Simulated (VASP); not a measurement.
# K (C2/m) in VASP: further runs, part 2 of 2

VASP 6.6.1. The steps go on from the part before.

## Step 3: Single point, PBE

This run uses another cell than the first one, of 74.87 Å³/atom.

INCAR reads:

```
SYSTEM = K
PREC = Accurate
ENCUT = 520
EDIFF = 1E-6
ISMEAR = 0
SIGMA = 0.1
LREAL = .False.
LASPH = .True.
NELM = 100
ALGO = Normal
ISIF = 2
LWAVE = .False.
LCHARG = .True.
GGA = PE
LELF = .True.
LVHAR = .True.
NBANDS = 26
```

KPOINTS reads:

```
regular mesh
0
Gamma
  4 4 2
  0 0 0
```

POSCAR reads:

```
K
1.0
    4.2574632127     -2.3310919897     -0.2379716186
    4.2574632127      2.3310919897     -0.2379716186
   -2.9941340920      0.0000000000     15.2555585738
K
4
Direct
    0.2061119695      0.2061119695      0.1244595705
    0.7938880305      0.7938880305      0.8755404295
    0.3824679532      0.3824679532      0.6234186705
    0.6175320468      0.6175320468      0.3765813295
```

Potentials or basis: VASP PAW PBE potentials, release 64 (K_sv).

Command:

```bash
$ cat potpaw_PBE.64/K_sv/POTCAR > POTCAR
$ mpirun -np 1 vasp_std > vasp.out
```

OUTCAR:

```text
SYSTEM = K
   PREC = Accurate
   ENCUT = 520
   EDIFF = 1E-6
   ISMEAR = 0
   LREAL = .False.
   LASPH = .True.
   NELM = 100
   ISIF = 2
   GGA = PE

 ion  position               nearest neighbor table
   1  0.206  0.206  0.124-
   2  0.794  0.794  0.876-
   3  0.382  0.382  0.623-
   4  0.618  0.618  0.377-

  LATTYP: Found a base centered monoclinic cell.
 ALAT       =     8.5282175157
 B/A-ratio  =     0.5466774236
 C/A-ratio  =     1.8229605784
 COS(beta)  =    -0.2470540036

  Lattice vectors:

 A1 = (   4.2574632127,  -2.3310919897,  -0.2379716186)
 A2 = (   4.2574632127,   2.3310919897,  -0.2379716186)
 A3 = (  -2.9941340920,   0.0000000000,  15.2555585738)

Analysis of symmetry for initial positions (statically):
=====================================================================
 Subroutine PRICEL returns:
 Original cell was already a primitive cell.

 Routine SETGRP: Setting up the symmetry group for a
 base centered monoclinic supercell.

 Subroutine GETGRP returns: Found  4 space group operations
 (whereof  4 operations were pure point group operations)
 out of a pool of  4 trial point group operations.

The static configuration has the point symmetry C_2h.

Analysis of symmetry for dynamics (positions and initial velocities):
=====================================================================
 Subroutine PRICEL returns:
 Original cell was already a primitive cell.

 Routine SETGRP: Setting up the symmetry group for a
 base centered monoclinic supercell.

 Subroutine GETGRP returns: Found  4 space group operations
 (whereof  4 operations were pure point group operations)
 out of a pool of  4 trial point group operations.

[... 105 lines left out ...]
   NUPDOWN=      -1.0000    fix difference up-down
   EMIN   =  10.00;   EMAX   =-10.00  energy-range for DOS
   EFERMI =   0.00;   METHOD = LEGACY
   ISMEAR =     0;   SIGMA  =   0.10  broadening in eV -4-tet -1-fermi 0-gaus
   EFERMI_NEDOS =   21; number of points for ismear=-14 and -15
   IALGO  =     38    algorithm
   IMIX   =      4    mixing-type and parameters
     AMIX     =   0.40;   BMIX     =  1.00
     AMIX_MAG =   1.60;   BMIX_MAG =  1.00
  volume/ion in A,a.u.               =      74.87       505.26
  Fermi-wavevector in a.u.,A,eV,Ry     =   0.807947  1.526799  8.881597  0.652779
  Thomas-Fermi vector in A             =   1.916662
   LORBIT       =      0    0 simple, 1 ext, 2 COOP (PROOUT), +10 PAW based schemes
   GGA     = PE    functional components
   LHFCALC =     F    Hartree Fock is set to
   AEXX    =    0.0000 exact exchange contribution
   IVDW    =     0    specifies the selected vdW correction
   LEPSILON=     F    determine dielectric tensor
   LRPA    =     F    only Hartree local field effects (RPA)
 non-spin polarized calculation
 Gauss-broadening in eV      SIGMA  =   0.10
  energy-cutoff  :      520.00
  volume of cell :      299.49
 maximum number of plane-waves:      8116
   NGX = 19   NGY = 19   NGZ = 57

 number of electron      36.0000000 magnetization

 Free energy of the ion-electron system (eV)
  ---------------------------------------------------
  ext. energy  EPLUGINS =         0.00000000
  ---------------------------------------------------
  free energy    TOTEN  =        -4.12090760 eV

  energy without entropy =       -4.10742930  energy(sigma->0) =       -4.11416845

 E-fermi :  -0.1392     XC(G=0):  -5.6077

 val. band max:       -0.1641035076   @ k =   0.5000   0.5000   0.5000
 cond. band min:      -0.1365518453   @ k =   0.5000   0.2500   0.5000
 fundamental gap:      0.0275516623
 Fermi energy:        -0.1392349608

 k-point     1 :       0.0000    0.0000    0.0000
  band No.  band energies     occupation
      1     -32.3018      2.00000
      2     -32.2997      2.00000
      3     -32.2951      2.00000
      4     -32.2928      2.00000
      5     -15.8207      2.00000
      6     -15.7874      2.00000
[... 395 lines left out ...]
     25       2.0014      0.00000
     26       2.2499      0.00000

------------------------ aborting loop because EDIFF is reached ----------------------------------------

  FORCE on cell =-STRESS in cart. coord.  units (eV):
  Direction    XX          YY          ZZ          XY          YZ          ZX
  --------------------------------------------------------------------------------------
  -------------------------------------------------------------------------------------
  Total       -0.1219026     -0.0559987      0.0459605      0.0000000      0.0000000     -0.0328185
  in kB       -0.6521476     -0.2995787      0.2458770      0.0000000      0.0000000     -0.1755707
  external PRESSURE =      -0.2352831 kB  Pullay stress =       0.0000000 kB

 VOLUME and BASIS-vectors are now :
 -----------------------------------------------------------------------------
  energy-cutoff  :      520.00
  volume of cell :      299.49
      direct lattice vectors                 reciprocal lattice vectors
     4.257463213 -2.331091990 -0.237971619     0.118743475 -0.214491750  0.023305203
     4.257463213  2.331091990 -0.237971619     0.118743475  0.214491750  0.023305203
    -2.994134092  0.000000000 15.255558574     0.003704561  0.000000000  0.066276954

 POSITION                                       TOTAL-FORCE (eV/Angst)
 -----------------------------------------------------------------------------------
      1.38238      0.00000      1.80060        -0.000804      0.000000      0.011629
      4.13841      0.00000     12.97901         0.000804      0.000000     -0.011629
      1.39009      0.00000      9.32857         0.005815      0.000000      0.018974
      4.13070      0.00000      5.45105        -0.005815      0.000000     -0.018974
 -----------------------------------------------------------------------------------
    total drift:                                0.000000     -0.000000      0.000000

  FREE ENERGIE OF THE ION-ELECTRON SYSTEM (eV)
  ---------------------------------------------------
  free  energy   TOTEN  =        -4.1209076009 eV

  energy  without entropy=       -4.1074292992  energy(sigma->0) =       -4.11416845
```

stdout:

```text
POSCAR found type information on POSCAR K
 POSCAR found :  1 types and       4 ions
 scaLAPACK will be used
 LDA part: xc-table for (Slater+PW92), standard interpolation
 POSCAR, INCAR and KPOINTS ok, starting setup
 FFT: planning ... GRIDC
 FFT: planning ... GRID_SOFT
 FFT: planning ... GRID
 WAVECAR not read
 entering main loop
```

Wall time 55 s (1 thread of Intel Xeon 6975P-C (Granite Rapids), shared host); peak memory 0.4 GiB.

Results:

| Property | Result |
| --- | --- |
| Free energy | -4.1209 eV |
| Pressure | 0.0 GPa |
| Largest force | 0.020 eV/Å |
| Band gap on the k mesh | zero (bands 18 and 19 overlap by 1.70 eV) |

Forces on the atoms (eV/Å):
```
K   -0.001  0.000  0.012
K    0.001  0.000 -0.012
K    0.006  0.000  0.019
K   -0.006  0.000 -0.019
```

Caveat: the k points lie up to 0.39 Å⁻¹ apart, too coarse for converged energies and pressures of a metal.

## Step 4: Relaxation of cell and atoms, PBE

INCAR reads:

```
PREC = Accurate
ENCUT = 600
EDIFF = 1E-7
ISMEAR = 0
SIGMA = 0.1
LREAL = F
LASPH = T
NELM = 100
ALGO = Normal
ISIF = 3
LWAVE = F
LCHARG = F
GGA = PE
IBRION = 2
NSW = 90
EDIFFG = -0.04
```

KPOINTS reads:

```
Automatic mesh
0
Gamma
  4 4 2
```

POSCAR reads:

```
K
1.0
    4.8654261329     -2.9015632211      0.0000000000
    4.8654261329      2.9015632211      0.0000000000
   -2.7175793434      0.0000000000     12.5970659544
K
4
Direct
    0.0504000000      0.0504000000      0.0996000000
    0.9496000000      0.9496000000      0.9004000000
    0.5050000000      0.5050000000      0.6000000000
    0.4950000000      0.4950000000      0.4000000000
```

Command:

```bash
$ cat potpaw_PBE.64/K_sv/POTCAR > POTCAR
$ mpirun -np 1 vasp_std > vasp.out
```

It took 13 min on 1 thread of Intel Xeon 6975P-C (Granite Rapids), shared host; peak memory 0.63 GiB.

The run converged. Its results:

| Item | Value |
| --- | --- |
| Free energy | -3.9892 eV |
| Relaxed volume | 75.29 Å³/atom |
| Relaxed cell | a = 4.585 Å, b = 4.585 Å, c = 16.462 Å, α = 96.48°, β = 96.48°, γ = 61.38° |
| Space group after relaxing (to 0.1 Å) | C2/m (No. 12) |
| Energy gained by relaxing | 667.8 meV/atom |
| Ionic steps | 12 |
| Pressure after relaxing | 0.0 GPa |
| Largest force after relaxing | 0.039 eV/Å |
| Band gap on the k mesh | zero (bands 18 and 19 overlap by 1.92 eV) |

Forces in eV/Å, atoms in the order of the input:
```
K    0.021  0.000  0.032
K   -0.021  0.000 -0.032
K   -0.016  0.000  0.034
K    0.016  0.000 -0.034
```

Step by step:
| step | energy change (eV) | largest force (eV/Å) | pressure (GPa) | volume (Å³) |
| --- | --- | --- | --- | --- |
| 1 | 0.0000 | 2.5995 | 1.00 | 355.67 |
| 2 | -1.6547 | 0.8038 | -0.09 | 382.02 |
| 3 | -1.9955 | 0.4972 | -0.27 | 393.17 |
| 4 | -2.3126 | 0.1664 | -0.52 | 412.57 |
| 5 | -2.3441 | 0.1161 | -0.56 | 417.51 |
| 6 | -2.3538 | 0.0950 | -0.57 | 420.03 |
| 7 | -2.4682 | 0.0889 | -0.52 | 390.58 |
| 8 | -2.6640 | 0.0544 | -0.07 | 310.01 |
| 9 | -2.6652 | 0.0489 | 0.02 | 301.36 |
| 10 | -2.6655 | 0.0503 | 0.00 | 303.71 |
| 11 | -2.6677 | 0.0474 | 0.00 | 303.09 |
| 12 | -2.6714 | 0.0385 | 0.02 | 301.17 |

Final structure:
```yaml
crystal:
  lattice:
    - [3.94282, -2.34033, 0.00913]
    - [3.94282, 2.34033, 0.00913]
    - [-2.19865, 0.00000, 16.31437]
  atoms:
    - { symbol: K, position: [0.06776, 0.06776, 0.12855] }
    - { symbol: K, position: [0.93224, 0.93224, 0.87145] }
    - { symbol: K, position: [0.50451, 0.50451, 0.62838] }
    - { symbol: K, position: [0.49549, 0.49549, 0.37162] }
```

Levels at points of the mesh, in eV from the Fermi level:
| k point | band 14 | band 15 | band 16 | band 17 | band 18 | band 19 | band 20 | band 21 |
| --- | --- | --- | --- | --- | --- | --- | --- | --- |
| (0.00, 0.00, 0.00) | -15.67 | -15.67 | -15.67 | -2.16 | -1.58 | -1.48 | 0.06 | 0.28 |
| (0.50, 0.00, 0.00) | -15.68 | -15.68 | -15.68 | 0.22 | 0.23 | 0.57 | 0.62 | 0.80 |
| (0.50, 0.50, 0.00) | -15.69 | -15.69 | -15.67 | 0.27 | 0.44 | 0.52 | 0.62 | 1.00 |
| (0.00, 0.00, 0.50) | -15.67 | -15.67 | -15.67 | -2.00 | -2.00 | -0.79 | -0.79 | 1.26 |
| (0.50, 0.00, 0.50) | -15.68 | -15.68 | -15.68 | 0.21 | 0.38 | 0.38 | 0.48 | 1.00 |
| (0.50, 0.50, 0.50) | -15.69 | -15.68 | -15.68 | 0.32 | 0.34 | 0.57 | 0.66 | 0.91 |

Caveat: the volume moved by over 15 % at a fixed basis, so the end points are rough.

## Step 5: Summary

```csv
task,cell,cutoff (eV),gap on the mesh (eV),pressure (GPa),largest force (eV/Å)
single point,"a = 5.665, b = 5.665, c = 12.887 Å, angles 100.4, 100.4, 61.6°, 4 atoms, atomic positions A",520,none,1.0,2.60
single point,"a = 4.860, b = 4.860, c = 15.547 Å, angles 102.5, 102.5, 57.3°, 4 atoms, atomic positions B",520,none,0.0,0.02
relaxation of cell and atoms,"relaxed from a = 5.665, b = 5.665, c = 12.887 Å, angles 100.4, 100.4, 61.6°, 4 atoms, atomic positions A",600,none,0.0,0.04
```

Alike in all rows: level PBE; potentials or basis VASP PAW PBE potentials, release 64 (K_sv); no spin polarisation; k mesh 4 × 4 × 2; smearing gaussian 0.1 eV.

Caveats: some runs use coarse meshes; the stress differs along the axes, from -1 to 5 GPa (at least some runs); forces of over 1 eV/Å act on the atoms, so gaps and moduli don't describe the material at rest (at least some runs); the volume moved by over 15 % at a fixed basis, so the end points are rough (at least some runs).

Total energies depend on the potentials used, so only differences within one code and one set of settings carry meaning.

The gap in the log of VASP goes by the Fermi energy; the results here count the filled bands.